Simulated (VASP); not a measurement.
# Si12HO24 (a cell with a defect) in VASP: relaxation of the atoms with PBEsol

Aim: the relaxation of the atoms of Si12HO24 (a cell with a defect) with PBEsol.

Everything below comes from runs of VASP 6.6.1. Logs are shortened: lines on timing, memory, paths and dates and some standing lists are left out, and cuts for length are marked.

## Step 1: The cell of the first run

The cell holds a defect, 37 atoms: a = 7.318 Å, b = 7.318 Å, c = 9.842 Å, α = 70.35°, β = 70.35°, γ = 71.23°.

## Step 2: Relaxation of the atoms, PBEsol

INCAR reads:

```
SYSTEM = Si12HO24
PREC = Accurate
ENCUT = 520
EDIFF = 1E-6
ISMEAR = 0
SIGMA = 0.05
LREAL = Auto
LASPH = .TRUE.
NELM = 100
ALGO = Normal
ISIF = 2
LWAVE = .FALSE.
LCHARG = .FALSE.
GGA = PS
IBRION = 2
NSW = 80
EDIFFG = -0.03
NELECT = 192.0
LUSENCCL = .FALSE.
```

KPOINTS reads:

```
regular mesh
0
G
  2 2 1
  0 0 0
```

POSCAR reads:

```
Si12HO24
1.0
   -2.4605000000      4.2617110000      5.4163000000
    4.9210000000      0.0000000000      5.4163000000
    4.9210000000      8.5234220000      0.0000000000
Si O H
12 24 1
Direct
    0.1817667000      0.6515667000      0.9091167000
    0.3182333000      0.8484333000      0.0757833000
    0.2500000000      0.2500000000      0.1401000000
    0.1817667000      0.6515667000      0.4091167000
    0.3182333000      0.8484333000      0.5757833000
    0.2500000000      0.2500000000      0.6401000000
    0.6817667000      0.1515667000      0.1591167000
    0.8182333000      0.3484333000      0.3257833000
    0.7500000000      0.7500000000      0.3901000000
    0.6817667000      0.1515667000      0.6591167000
    0.8182333000      0.3484333000      0.8257833000
    0.7500000000      0.7500000000      0.8901000000
    0.2831667000      0.4307668000      0.9921666000
    0.2168332000      0.0692332000      0.0991334000
    0.7311834000      0.3160834000      0.2082083000
    0.4434499000      0.1759499000      0.2044750000
    0.0565501000      0.3240501000      0.2641750000
    0.7688166000      0.1839166000      0.9818417000
    0.2831667000      0.4307668000      0.4921666000
    0.2168333000      0.0692332000      0.5991334000
    0.7311834000      0.3160834000      0.7082083000
    0.4434499000      0.1759499000      0.7044750000
    0.0565501000      0.3240501000      0.7641750000
    0.7688166000      0.1839166000      0.4818417000
    0.7831668000      0.9307668000      0.2421666000
    0.7168332000      0.5692332000      0.3491334000
    0.2311834000      0.8160834000      0.4582083000
    0.9434499000      0.6759499000      0.4544750000
    0.5565501000      0.8240501000      0.5141750000
    0.2688166000      0.6839166000      0.2318417000
    0.7831668000      0.9307668000      0.7421666000
    0.7168332000      0.5692332000      0.8491334000
    0.2311834000      0.8160834000      0.9582083000
    0.9434499000      0.6759499000      0.9544750000
    0.5565501000      0.8240501000      0.0141750000
    0.2688166000      0.6839166000      0.7318417000
    0.2277728000      0.1203084000      0.8827164000
```

Potentials or basis: VASP PAW PBE potentials, release 64 (Si, O, H).

Started as:

```
$ cat potpaw_PBE.64/Si/POTCAR potpaw_PBE.64/O/POTCAR potpaw_PBE.64/H/POTCAR > POTCAR
$ mpirun -np 1 vasp_std > vasp.out
```

OUTCAR:

```text
SYSTEM = Si12HO24
   PREC = Accurate
   ENCUT = 520
   EDIFF = 1E-6
   ISMEAR = 0
   LREAL = Auto
   LASPH = .TRUE.
   NELM = 100
   ISIF = 2
   GGA = PS
   IBRION = 2
   NSW = 80
   EDIFFG = -0.03
   NELECT = 192.0

 ion  position               nearest neighbor table
   1  0.182  0.652  0.909-  13 1.61  36 1.61  33 1.61  34 1.61   2 3.06   3 3.06   5 3.06  12 3.06

   2  0.318  0.848  0.076-  33 1.61  14 1.61  30 1.61  35 1.61   1 3.06  12 3.06   4 3.06   3 3.06

   3  0.250  0.250  0.140-  16 1.61  17 1.61  13 1.61  14 1.61   1 3.06   8 3.06   7 3.06   2 3.06
[... 41 lines left out ...]
  35  0.557  0.824  0.014-  12 1.61   2 1.61
  36  0.269  0.684  0.732-   1 1.61   5 1.61
  37  0.228  0.120  0.883-

  LATTYP: Found a base centered monoclinic cell.
 ALAT       =    11.8979604831
 B/A-ratio  =     0.7163767295
 C/A-ratio  =     0.8272005940
 COS(beta)  =    -0.4136002970

  Lattice vectors:

 A1 = (   2.4605000000,  -4.2617110000,  -5.4163000000)
 A2 = (  -4.9210000000,   0.0000000000,  -5.4163000000)
 A3 = (   4.9210000000,   8.5234220000,   0.0000000000)

Analysis of symmetry for initial positions (statically):
=====================================================================
 Subroutine PRICEL returns:
 Original cell was already a primitive cell.

 Routine SETGRP: Setting up the symmetry group for a
 base centered monoclinic supercell.

 Subroutine GETGRP returns: Found  1 space group operations
 (whereof  1 operations were pure point group operations)
 out of a pool of  4 trial point group operations.

The static configuration has the point symmetry C_1 .

Analysis of symmetry for dynamics (positions and initial velocities):
=====================================================================
 Subroutine PRICEL returns:
 Original cell was already a primitive cell.

 Routine SETGRP: Setting up the symmetry group for a
 base centered monoclinic supercell.

 Subroutine GETGRP returns: Found  1 space group operations
 (whereof  1 operations were pure point group operations)
 out of a pool of  4 trial point group operations.

The dynamic configuration has the point symmetry C_1 .

 Subroutine INISYM returns: Found  1 space group operations
 (whereof  1 operations are pure point group operations),
 and found     1 'primitive' translations

----------------------------------------------------------------------------------------

                                     Primitive cell

  volume of cell :     454.3600

  direct lattice vectors                    reciprocal lattice vectors
    -2.460500000  4.261711000  5.416300000    -0.101605365  0.058661885  0.092313941
     4.921000000  0.000000000  5.416300000     0.101605365 -0.058661885  0.092313941
     4.921000000  8.523422000  0.000000000     0.050802682  0.087992827 -0.046156971

  length of vectors
     7.317960548  7.317960555  9.841999979     0.149287409  0.149287409  0.111598011

  position of ions in fractional coordinates (direct lattice)
     0.181766700  0.651566700  0.909116700
     0.318233300  0.848433300  0.075783300
     0.250000000  0.250000000  0.140100000
     0.181766700  0.651566700  0.409116700
     0.318233300  0.848433300  0.575783300
     0.250000000  0.250000000  0.640100000
[... 29 lines left out ...]
     0.268816600  0.683916600  0.731841700
     0.227772800  0.120308400  0.882716400

  ion indices of the primitive-cell ions
   primitive index   ion index
                 1           1
                 2           2
                 3           3
                 4           4
                 5           5
                 6           6
[... 29 lines left out ...]
                36          36
                37          37

----------------------------------------------------------------------------------------

 KPOINTS: regular mesh

[... 28 lines left out ...]
|                                                                             |
|        The reciprocal lattice is base-centered monoclinic,                  |
|        whereas your k-lattice is face-centered orthorhombic.                |
|                                                                             |
|     Results are often still useful ...                                      |
|                                                                             |
 -----------------------------------------------------------------------------

 Subroutine IBZKPT returns following result:
 ===========================================

 Found      4 irreducible k-points:

 Following reciprocal coordinates:
            Coordinates               Weight
  0.000000  0.000000  0.000000      1.000000
  0.500000  0.000000  0.000000      1.000000
  0.000000  0.500000  0.000000      1.000000
  0.500000  0.500000  0.000000      1.000000
   k-points           NKPTS =      4   k-points in BZ     NKDIM =      4   number of bands    NBANDS=    115
   number of dos      NEDOS =    301   number of ions     NIONS =     37
   total plane-waves  NPLWV = 233280
   dimension x,y,z NGX =    54 NGY =   54 NGZ =   80
   dimension x,y,z NGXF=   108 NGYF=  108 NGZF=  160
   ions per type =              12  24   1
   NGX,Y,Z   is equivalent  to a cutoff of  12.27, 12.27, 13.51 a.u.
   NGXF,Y,Z  is equivalent  to a cutoff of  24.53, 24.53, 27.03 a.u.
 SYSTEM =  Si12HO24
   PREC   = accura    normal or accurate (medium, high low for compatibility)
   ISTART =      0    job   : 0-new  1-cont  2-samecut
   ICHARG =      2    charge: 1-file 2-atom 10-const
   ISPIN  =      1    spin polarized calculation?
   LNONCOLLINEAR =      F non collinear calculations
   LSORBIT =      F    spin-orbit coupling
   LASPH  =      T    aspherical Exc in radial PAW
   ENCUT  =  520.0 eV  38.22 Ry    6.18 a.u.  13.61 13.61 18.30*2*pi/ulx,y,z
   NELM   =    100;   NELMIN=  2; NELMDL= -5     # of ELM steps
   EDIFF  = 0.1E-05   stopping-criterion for ELM
   LREAL  =      T    real-space projection
   EDIFFG = -.3E-01   stopping-criterion for IOM
   NSW    =     80    number of steps for IOM
   IBRION =      2    ionic relax: 0-MD 1-quasi-New 2-CG
   NFREE  =      1    steps in history (QN), initial steepest desc. (CG)
   ISIF   =      2    stress and relaxation
   ISYM   =      2    0-nonsym 1-usesym 2-fastsym
   POTIM  = 0.5000    time-step for ionic-motion
   TEBEG  =    0.0;   TEEND  =   0.0 temperature during run
   PSTRESS=    0.0 pullay stress
   NELECT =     192.0000    total number of electrons
   NUPDOWN=      -1.0000    fix difference up-down
   EMIN   =  10.00;   EMAX   =-10.00  energy-range for DOS
   EFERMI =   0.00;   METHOD = LEGACY
   ISMEAR =     0;   SIGMA  =   0.05  broadening in eV -4-tet -1-fermi 0-gaus
   EFERMI_NEDOS =   21; number of points for ismear=-14 and -15
   IALGO  =     38    algorithm
   IMIX   =      4    mixing-type and parameters
     AMIX     =   0.40;   BMIX     =  1.00
     AMIX_MAG =   1.60;   BMIX_MAG =  1.00
  volume/ion in A,a.u.               =      12.28        82.87
  Fermi-wavevector in a.u.,A,eV,Ry     =   1.228500  2.321529 20.534085  1.509213
  Thomas-Fermi vector in A             =   2.363423
   LORBIT       =      0    0 simple, 1 ext, 2 COOP (PROOUT), +10 PAW based schemes
   GGA     = PS    functional components
   LHFCALC =     F    Hartree Fock is set to
   AEXX    =    0.0000 exact exchange contribution
   IVDW    =     0    specifies the selected vdW correction
   LEPSILON=     F    determine dielectric tensor
   LRPA    =     F    only Hartree local field effects (RPA)
 conjugate gradient relaxation of ions
 non-spin polarized calculation
 Gauss-broadening in eV      SIGMA  =   0.05
  energy-cutoff  :      520.00
  volume of cell :      454.36
 maximum number of plane-waves:     12292
   NGX = 27   NGY = 27   NGZ = 37

--------------------------------------- Ionic step        1  -------------------------------------------

 number of electron     191.9999994 magnetization

 Free energy of the ion-electron system (eV)
  ---------------------------------------------------
  ext. energy  EPLUGINS =         0.00000000
  ---------------------------------------------------
  free energy    TOTEN  =      -299.48293847 eV

  energy without entropy =     -299.48293847  energy(sigma->0) =     -299.48293847

------------------------ aborting loop because EDIFF is reached ----------------------------------------

  FORCE on cell =-STRESS in cart. coord.  units (eV):
  Direction    XX          YY          ZZ          XY          YZ          ZX
  --------------------------------------------------------------------------------------
  -------------------------------------------------------------------------------------
  Total        6.2965540      4.1687327      4.1633876     -0.2120655      2.3244273      0.1584200
  in kB       22.2030917     14.6999064     14.6810583     -0.7477914      8.1964630      0.5586251
  external PRESSURE =      17.1946855 kB  Pullay stress =       0.0000000 kB
[... 194 lines left out ...]
  FREE ENERGIE OF THE ION-ELECTRON SYSTEM (eV)
  ---------------------------------------------------
  free  energy   TOTEN  =      -299.9128205633 eV

  energy  without entropy=     -299.9128205633  energy(sigma->0) =     -299.91282056

[... ionic steps 4 to 58 ...]

--------------------------------------- Ionic step       59  -------------------------------------------

 number of electron     192.0000003 magnetization

------------------------ aborting loop because EDIFF is reached ----------------------------------------
[... 137 lines left out ...]
--------------------------------------- Ionic step       61  -------------------------------------------

 number of electron     192.0000004 magnetization

 Free energy of the ion-electron system (eV)
  ---------------------------------------------------
  ext. energy  EPLUGINS =         0.00000000
  ---------------------------------------------------
  free energy    TOTEN  =      -302.60497072 eV

  energy without entropy =     -302.60497072  energy(sigma->0) =     -302.60497072

 E-fermi :   1.4451     XC(G=0):  -9.4420

 val. band max:        1.1295652708   @ k =   0.5000   0.5000   0.0000
 cond. band min:       6.5775313495   @ k =   0.0000   0.0000   0.0000
 fundamental gap:      5.4479660788
 Fermi energy:         1.4450844762

 k-point     1 :       0.0000    0.0000    0.0000
  band No.  band energies     occupation
      1     -19.2560      2.00000
      2     -18.0564      2.00000
      3     -17.7127      2.00000
      4     -17.6467      2.00000
      5     -17.5734      2.00000
      6     -17.2916      2.00000
[... 433 lines left out ...]
    107      10.2084      0.00000
    108      10.3419      0.00000
 [bands above 108 left out]

------------------------ aborting loop because EDIFF is reached ----------------------------------------

  FORCE on cell =-STRESS in cart. coord.  units (eV):
  Direction    XX          YY          ZZ          XY          YZ          ZX
  --------------------------------------------------------------------------------------
  -------------------------------------------------------------------------------------
  Total       -5.3608711     -8.1176371     -6.1474238      0.1530822      0.6836555      0.5498157
  in kB      -18.9036596    -28.6246477    -21.6772244      0.5398030      2.4107260      1.9387761
  external PRESSURE =     -23.0685105 kB  Pullay stress =       0.0000000 kB
[... 52 lines left out ...]
  FREE ENERGIE OF THE ION-ELECTRON SYSTEM (eV)
  ---------------------------------------------------
  free  energy   TOTEN  =      -302.6049707199 eV

  energy  without entropy=     -302.6049707199  energy(sigma->0) =     -302.60497072

 reached required accuracy - stopping structural energy minimisation
```

Run time: 39 min. Hardware: 1 × NVIDIA H100 80GB with 1 thread of AMD EPYC 7R13 (Zen 3), shared host; peak memory 1.5 GiB.

Results:

```
Free energy                  : -302.6050 eV
Energy gained by relaxing    : 84.4 meV/atom
Ionic steps                  : 61
Largest force after relaxing : 0.029 eV/Å
```

Forces in eV/Å, atoms in the order of the input:
```
Si   0.013 -0.012 -0.014
Si  -0.007  0.002 -0.008
Si   0.006 -0.024 -0.006
Si   0.009 -0.004 -0.003
Si   0.014 -0.006 -0.009
Si   0.010  0.001 -0.008
Si  -0.001  0.000  0.003
Si   0.016 -0.008 -0.005
Si  -0.014  0.000 -0.008
Si  -0.010 -0.001  0.011
Si   0.012  0.007  0.025
Si  -0.009 -0.006 -0.003
O   -0.008  0.018  0.004
O   -0.003  0.007 -0.002
O    0.008 -0.002  0.003
O   -0.003 -0.002 -0.014
O    0.004  0.012 -0.003
O   -0.002 -0.002 -0.005
O    0.022  0.017  0.008
O   -0.009  0.017  0.017
O   -0.019  0.006  0.004
O   -0.007  0.010 -0.015
O   -0.001 -0.014 -0.009
O   -0.016  0.012  0.006
O   -0.020 -0.011 -0.001
O   -0.006  0.014 -0.001
O    0.008 -0.012  0.007
O    0.010  0.004 -0.006
O   -0.014 -0.017  0.000
O    0.007 -0.003  0.012
O   -0.004 -0.001 -0.009
O    0.005 -0.001  0.000
O    0.006 -0.008  0.009
O    0.010 -0.005  0.002
O   -0.004  0.015  0.000
O    0.006 -0.013  0.013
H   -0.007  0.011  0.008
```

The path:
```csv
step,energy change (eV),largest force (eV/Å),pressure (GPa)
1,0.0000,3.0160,1.72
3,-0.4299,1.6346,1.11
5,-0.7117,1.1513,-0.64
7,-0.9480,0.9420,-2.90
9,-1.1131,1.3409,-4.23
11,-1.4527,2.3751,-5.73
13,-1.6417,1.9058,-5.90
15,-2.1548,1.5836,-4.98
17,-2.3984,1.2975,-4.12
19,-2.7753,0.9703,-2.35
21,-2.9005,0.5950,-1.66
23,-2.9676,0.3697,-1.62
25,-3.0190,0.3989,-1.90
27,-3.0527,0.2894,-2.26
29,-3.0688,0.2131,-2.33
31,-3.0807,0.1753,-2.38
33,-3.0903,0.2068,-2.39
35,-3.0981,0.1190,-2.36
37,-3.1013,0.1746,-2.33
39,-3.1044,0.1110,-2.31
41,-3.1094,0.1098,-2.30
43,-3.1118,0.0781,-2.31
45,-3.1136,0.0861,-2.33
47,-3.1153,0.0610,-2.33
49,-3.1165,0.0759,-2.33
51,-3.1183,0.0584,-2.34
53,-3.1193,0.0502,-2.34
55,-3.1201,0.0428,-2.33
57,-3.1210,0.0390,-2.32
59,-3.1217,0.0390,-2.31
61,-3.1220,0.0288,-2.31
```

Final structure:
```
Si O H
1.0
    -2.46050    4.26171    5.41630
     4.92100    0.00000    5.41630
     4.92100    8.52342    0.00000
Si O H
12 24 1
Direct
  0.18554 0.65056 0.90712
  0.31815 0.85160 0.07045
  0.25085 0.25138 0.13335
  0.17459 0.66003 0.40999
  0.31506 0.84911 0.57552
  0.27116 0.24464 0.63823
  0.67526 0.14192 0.16429
  0.81457 0.34694 0.32212
  0.74669 0.74447 0.39378
  0.70372 0.14368 0.65429
  0.81680 0.33952 0.83246
  0.75712 0.74530 0.89316
  0.30241 0.43227 0.98713
  0.21355 0.08820 0.06918
  0.71653 0.31749 0.20767
  0.43752 0.15571 0.20806
  0.05306 0.32709 0.25439
  0.76603 0.17174 0.98417
  0.27571 0.43884 0.50142
  0.21722 0.07169 0.60395
  0.76930 0.30875 0.69551
  0.46002 0.17951 0.70709
  0.07894 0.28937 0.79651
  0.77844 0.17201 0.47647
  0.78812 0.92337 0.24379
  0.70748 0.56502 0.35333
  0.22244 0.83062 0.45441
  0.93855 0.66893 0.46214
  0.55406 0.82484 0.51824
  0.26015 0.69477 0.23050
  0.80017 0.92288 0.74284
  0.73041 0.56489 0.84430
  0.23376 0.82417 0.94775
  0.94722 0.66197 0.96453
  0.55872 0.82075 0.01513
  0.26160 0.67807 0.72847
  0.12683 0.21820 0.89100
```

Caveat: the k points lie up to 0.70 Å⁻¹ apart; the cell carries a net charge on a neutralising background, which shifts energy and pressure; the cell is charged against a uniform background, so pressure and absolute levels hang on convention; the PAW data sets were made with another functional, which shifts forces and pressure a little.
